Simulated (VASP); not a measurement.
# Al12H3C in VASP: a series of runs

Al12H3C is run at these levels: PBE; tasks: single point.

Program: VASP 6.6.1. These are calculated values, not measurements. Logs are shortened: lines on timing, memory, paths and dates and some standing lists are left out, and cuts for length are marked.

## (1) The cell of the first run

The cell holds a slab with vacuum, 16 atoms: a = 5.728 Å, b = 5.728 Å, c = 16.677 Å, α = 90.00°, β = 90.00°, γ = 60.00°.

## (2) Single point, PBE

The input, INCAR:

```
SYSTEM = Al12H3C
PREC     = Accurate       ! precision mode
ENCUT    = 520            ! plane-wave cutoff, eV
EDIFF    = 1E-6           ! SCF threshold, eV
ISMEAR   = -1             ! smearing method
SIGMA    = 0.05           ! smearing width, eV
LREAL    = .FALSE.        ! projectors in reciprocal space
LASPH    = .TRUE.         ! aspherical terms in the spheres
NELM     = 120            ! most SCF steps
ALGO     = Normal         ! electronic algorithm
ISIF     = 2              ! what is computed and relaxed
LWAVE    = .FALSE.        ! write WAVECAR
LCHARG   = .TRUE.         ! write CHGCAR
GGA      = PE             ! functional
LELF     = .TRUE.         ! ELF
LVHAR    = .TRUE.       
NBANDS   = 36             ! bands
GGA_COMPAT= .FALSE.      
NELMDL   = -8
```

The input, KPOINTS:

```
Automatic mesh
0
G
  3 3 1
  0 0 0
```

The input, POSCAR:

```
Al12H3C
1.0
    5.7275650000      0.0000000000      0.0000000000
    2.8637820000      4.9602170000      0.0000000000
    0.0000000000      0.0000000000     16.6765370000
Al C H
12 1 3
Direct
    0.1666666208      0.1666667003      0.0599644878
    0.6666667081      0.1666667003      0.0599644878
    0.1666666712      0.6666665995      0.0599644878
    0.6666667585      0.6666665995      0.0599644878
   -0.1604215729      0.3205446455      0.1977893252
    0.3400995282      0.3222032423      0.1997325344
   -0.1536846660      0.8233339388      0.2001810688
    0.3370650921      0.8263009461      0.2030924046
    0.0380369155     -0.0069275195      0.3493373354
    0.5476949862     -0.0169665964      0.3389356555
    0.0139536462      0.4935852605      0.3343463934
    0.5272396195      0.4794201544      0.3353503788
    0.4647941034      0.0083262486      0.4563912160
    0.6856104901     -0.0365092898      0.4585715847
    0.3212422975      0.2089142471      0.4788440790
    0.4389073567     -0.1455740747      0.4872421055
```

Potentials or basis: VASP PAW PBE potentials, release 64 (Al, C, H).

The run is started by

```bash
$ cat potpaw_PBE.64/Al/POTCAR potpaw_PBE.64/C/POTCAR potpaw_PBE.64/H/POTCAR > POTCAR
$ mpirun -np 1 vasp_std > vasp.out
```

OUTCAR:

```text
SYSTEM = Al12H3C
   PREC = Accurate
   ENCUT = 520
   EDIFF = 1E-6
   ISMEAR = -1
   LREAL = .FALSE.
   LASPH = .TRUE.
   NELM = 120
   ISIF = 2
   GGA = PE
   NELMDL = -8

 ion  position               nearest neighbor table
   1  0.167  0.167  0.060-   5 2.81   6 2.85   2 2.86   4 2.86   3 2.86   3 2.86   2 2.86   4 2.86
                             8 2.92
   2  0.667  0.167  0.060-   5 2.81   6 2.84   1 2.86   4 2.86   3 2.86   3 2.86   4 2.86   1 2.86
                             7 2.89
   3  0.167  0.667  0.060-   7 2.83   4 2.86   1 2.86   2 2.86   2 2.86   1 2.86   4 2.86   6 2.89
                             8 2.89
   4  0.667  0.667  0.060-   3 2.86   1 2.86   2 2.86   2 2.86   3 2.86   1 2.86   5 2.87   7 2.87
                             8 2.89
   5  0.840  0.321  0.198-  12 2.77   2 2.81   1 2.81   7 2.83   8 2.84  11 2.86   6 2.86   4 2.87
                             6 2.87   8 2.89   7 2.90   9 3.01
   6  0.340  0.322  0.200-  11 2.77  12 2.84   2 2.84   1 2.85   7 2.85   8 2.85   5 2.86   5 2.87
                            10 2.88   7 2.88   8 2.88   3 2.89
   7  0.846  0.823  0.200-  10 2.75  11 2.77   8 2.82   3 2.83   5 2.83   6 2.85   4 2.87   6 2.88
                             2 2.89   5 2.90   8 2.91   9 3.07
   8  0.337  0.826  0.203-  12 2.80   7 2.82   5 2.84   6 2.85   9 2.86   6 2.88   5 2.89   4 2.89
                             3 2.89   7 2.91  10 2.91   1 2.92
   9  0.038  0.993  0.349-  11 2.81  10 2.84   8 2.86  12 2.87  12 2.88  10 2.90  11 2.94   5 3.01
                             7 3.07
  10  0.548  0.983  0.339-  13 2.00  11 2.74   7 2.75  12 2.79   9 2.84   6 2.88   9 2.90   8 2.91
                            12 2.95  11 2.99
  11  0.014  0.494  0.334-  10 2.74   6 2.77   7 2.77   9 2.81  12 2.83   5 2.86  12 2.90   9 2.94
                            10 2.99
  12  0.527  0.479  0.335-   5 2.77  10 2.79   8 2.80  11 2.83   6 2.84   9 2.87   9 2.88  11 2.90
                            10 2.95
  13  0.465  0.008  0.456-  15 1.09  16 1.09  14 1.16  10 2.00
  14  0.686  0.963  0.459-  13 1.16
  15  0.321  0.209  0.479-  13 1.09
  16  0.439  0.854  0.487-  13 1.09

  LATTYP: Found a hexagonal cell.
 ALAT       =     5.7275649303
 C/A-ratio  =     2.9116277516

  Lattice vectors:

 A1 = (  -2.8637820000,  -4.9602170000,   0.0000000000)
 A2 = (   5.7275650000,   0.0000000000,   0.0000000000)
 A3 = (   0.0000000000,   0.0000000000,  16.6765370000)

Analysis of symmetry for initial positions (statically):
=====================================================================
 Subroutine PRICEL returns:
 Original cell was already a primitive cell.

 Routine SETGRP: Setting up the symmetry group for a
 hexagonal supercell.

 Subroutine GETGRP returns: Found  1 space group operations
[... 134 lines left out ...]
   TEBEG  =    0.0;   TEEND  =   0.0 temperature during run
   PSTRESS=    0.0 pullay stress
   NELECT =      43.0000    total number of electrons
   NUPDOWN=      -1.0000    fix difference up-down
   EMIN   =  10.00;   EMAX   =-10.00  energy-range for DOS
   EFERMI =   0.00;   METHOD = LEGACY
   ISMEAR =    -1;   SIGMA  =   0.05  broadening in eV -4-tet -1-fermi 0-gaus
   EFERMI_NEDOS =   21; number of points for ismear=-14 and -15
   IALGO  =     38    algorithm
   IMIX   =      4    mixing-type and parameters
     AMIX     =   0.40;   BMIX     =  1.00
     AMIX_MAG =   1.60;   BMIX_MAG =  1.00
  volume/ion in A,a.u.               =      29.61       199.83
  Fermi-wavevector in a.u.,A,eV,Ry     =   0.735708  1.390286  7.364374  0.541266
  Thomas-Fermi vector in A             =   1.828970
   LORBIT       =      0    0 simple, 1 ext, 2 COOP (PROOUT), +10 PAW based schemes
   GGA     = PE    functional components
   LHFCALC =     F    Hartree Fock is set to
   AEXX    =    0.0000 exact exchange contribution
   IVDW    =     0    specifies the selected vdW correction
   LEPSILON=     F    determine dielectric tensor
   LRPA    =     F    only Hartree local field effects (RPA)
 non-spin polarized calculation
  energy-cutoff  :      520.00
  volume of cell :      473.78
 maximum number of plane-waves:     12795
 NGX is ok and might be reduce to    42

 number of electron      43.0000000 magnetization

 Free energy of the ion-electron system (eV)
  ---------------------------------------------------
  ext. energy  EPLUGINS =         0.00000000
  ---------------------------------------------------
  free energy    TOTEN  =       -61.51346428 eV

  energy without entropy =      -61.44605106  energy(sigma->0) =      -61.47975767

 E-fermi :   1.2393     XC(G=0):  -5.7540

 val. band max:        1.1187769923   @ k =   0.0000   0.0000   0.0000
 cond. band min:       1.2521316361   @ k =   0.0000   0.3333   0.0000
 fundamental gap:      0.1333546438
 Fermi energy:         1.2392726485

 k-point     1 :       0.0000    0.0000    0.0000
  band No.  band energies     occupation
      1     -11.7385      2.00000
      2      -9.0757      2.00000
      3      -7.3222      2.00000
      4      -5.3644      2.00000
      5      -4.8142      2.00000
      6      -4.5912      2.00000
[... 169 lines left out ...]
     32       4.6557      0.00000
     33       4.7710      0.00000
 [bands above 33 left out]

------------------------ aborting loop because EDIFF is reached ----------------------------------------

  FORCE on cell =-STRESS in cart. coord.  units (eV):
  Direction    XX          YY          ZZ          XY          YZ          ZX
  --------------------------------------------------------------------------------------
  -------------------------------------------------------------------------------------
  Total       -3.1649291     -1.7802437      1.4449663     -0.3375527      0.0453234      0.0293338
  in kB      -10.7028144     -6.0202354      4.8864305     -1.1414992      0.1532697      0.0991978
  external PRESSURE =      -3.9455398 kB  Pullay stress =       0.0000000 kB

 VOLUME and BASIS-vectors are now :
 -----------------------------------------------------------------------------
  energy-cutoff  :      520.00
  volume of cell :      473.78
      direct lattice vectors                 reciprocal lattice vectors
     5.727565000  0.000000000  0.000000000     0.174594265 -0.100802024  0.000000000
     2.863782000  4.960217000  0.000000000     0.000000000  0.201604083  0.000000000
     0.000000000  0.000000000 16.676537000     0.000000000  0.000000000  0.059964488

 POSITION                                       TOTAL-FORCE (eV/Angst)
 -----------------------------------------------------------------------------------
      1.43189      0.82670      1.00000        -0.150147      0.004095      0.123866
      4.29567      0.82670      1.00000         0.133133      0.033169     -0.010061
      2.86378      3.30681      1.00000         0.066472      0.010605      0.035660
      5.72757      3.30681      1.00000        -0.008860     -0.151090      0.110159
      5.72671      1.58997      3.29844        -0.018555      0.048680     -0.095501
      2.87066      1.59820      3.33085         0.015199      0.066664     -0.052339
[... 8 lines left out ...]
      2.43822      1.03626      7.98546         0.229035      0.132714      0.103273
      4.96076      4.23814      8.12551         0.095455     -0.184363     -0.023187
 -----------------------------------------------------------------------------------
    total drift:                                0.000018      0.000041      0.000054

  FREE ENERGIE OF THE ION-ELECTRON SYSTEM (eV)
  ---------------------------------------------------
  free  energy   TOTEN  =       -61.5134642814 eV

  energy  without entropy=      -61.4460510605  energy(sigma->0) =      -61.47975767
```

Wall time 5.7 min (1 thread of Intel Xeon (Emerald Rapids), shared host); peak memory 0.63 GiB.

What came out:

| Property | Result |
| --- | --- |
| Free energy | -61.5135 eV |
| Largest force | 1.595 eV/Å |
| Band gap on the k mesh | zero (an odd number of electrons rules out a gap without spin polarisation) |

Forces on the atoms (eV/Å):
```
Al  -0.150  0.004  0.124
Al   0.133  0.033 -0.010
Al   0.066  0.011  0.036
Al  -0.009 -0.151  0.110
Al  -0.019  0.049 -0.096
Al   0.015  0.067 -0.052
Al   0.089 -0.026 -0.136
Al   0.041  0.026 -0.035
Al  -0.270 -0.007 -0.586
Al  -0.269  0.064 -0.407
Al   0.022  0.032  0.001
Al   0.107 -0.034  0.024
C    1.173 -0.299  0.005
H   -1.256  0.284  0.942
H    0.229  0.133  0.103
H    0.095 -0.184 -0.023
```

Levels at points of the mesh, in eV from the Fermi level:
```tsv
k point	band 17	band 18	band 19	band 20	band 21	band 22	band 23	band 24	band 25	band 26
(0.00, 0.00, 0.00)	-2.71	-2.53	-2.41	-1.67	-0.39	-0.28	-0.12	0.08	0.15	0.49
```

Caveat: the k points lie up to 0.42 Å⁻¹ apart, too coarse for converged energies and pressures of a metal; there is no dipole correction, which matters where the two faces differ.

## (3) Single point, PBE

The input, INCAR:

```
PREC = Accurate ; ENCUT = 520
EDIFF = 1E-6 ; ISMEAR = -1
SIGMA = 0.05 ; LREAL = F
LASPH = T ; NELM = 120
ALGO = Normal ; ISIF = 2
LWAVE = F ; LCHARG = F
GGA = PE ; NBANDS = 36
GGA_COMPAT = F ; NELMDL = -8
```

The input, KPOINTS:

```
regular mesh
0
Gamma
  3 3 1
```

The input, POSCAR:

```
Al12H3C
1.0
    5.7275650000      0.0000000000      0.0000000000
    2.8637820000      4.9602170000      0.0000000000
    0.0000000000      0.0000000000     16.6765370000
Al C H
12 1 3
Direct
    0.1666666208      0.1666667003      0.0599644878
    0.6666667081      0.1666667003      0.0599644878
    0.1666666712      0.6666665995      0.0599644878
    0.6666667585      0.6666665995      0.0599644878
   -0.1690840208      0.3303504665      0.1985859534
    0.3283360900      0.3319403163      0.1980906468
   -0.1733123257      0.8373163916      0.1963574332
    0.3262922170      0.8372655874      0.1970197410
   -0.0095082384     -0.0170599391      0.3443448721
    0.4894545195     -0.0024319501      0.3404862173
   -0.0235924418      0.5305181205      0.3306297944
    0.4865128723      0.5167568274      0.3274636695
    0.1923582707      0.0883316194      0.4209920201
    0.6280534327      0.2077030098      0.3818926555
    0.0837432546      0.2768618792      0.4554104368
    0.3034233176     -0.0788372767      0.4641808428
```

Potentials or basis: VASP PAW PBE potentials, release 64 (Al, C, H).

The run is started by

```bash
$ cat potpaw_PBE.64/Al/POTCAR potpaw_PBE.64/C/POTCAR potpaw_PBE.64/H/POTCAR > POTCAR
$ mpirun -np 1 vasp_std > vasp.out
```

It took 5.3 min on 1 thread of Intel Xeon (Emerald Rapids), shared host; peak memory 0.65 GiB.

Results (log left out):

```yaml
Free_energy: -61.3934 eV
Largest_force: 0.218 eV/Å
Band_gap_on_the_k_mesh: zero (an odd number of electrons rules out a gap without spin polarisation)
```

Forces in eV/Å, atoms in the order of the input:
```
Al   0.019  0.123  0.083
Al  -0.031 -0.005  0.052
Al  -0.014 -0.035 -0.090
Al  -0.036 -0.005 -0.084
Al  -0.010 -0.005  0.036
Al   0.011  0.005  0.020
Al   0.004  0.026  0.000
Al  -0.003  0.006  0.008
Al   0.063  0.052  0.013
Al   0.066 -0.008 -0.035
Al  -0.052 -0.079  0.039
Al   0.014  0.049 -0.007
C   -0.059 -0.053 -0.130
H    0.090 -0.198 -0.002
H    0.042  0.050  0.095
H   -0.103  0.078  0.002
```

Levels at points of the mesh, in eV from the Fermi level:
```
           k point  band 17  band 18  band 19  band 20  band 21  band 22  band 23  band 24  band 25  band 26
(0.00, 0.00, 0.00)    -3.02    -2.87    -2.10    -1.69    -1.30    -0.57    -0.39     0.18     0.49     0.84
```

Caveat: the k points lie up to 0.42 Å⁻¹ apart, too coarse for converged energies and pressures of a metal; there is no dipole correction, which matters where the two faces differ.

[end of part 1 of 2]

The gap in the log of VASP goes by the Fermi energy; the results here count the filled bands.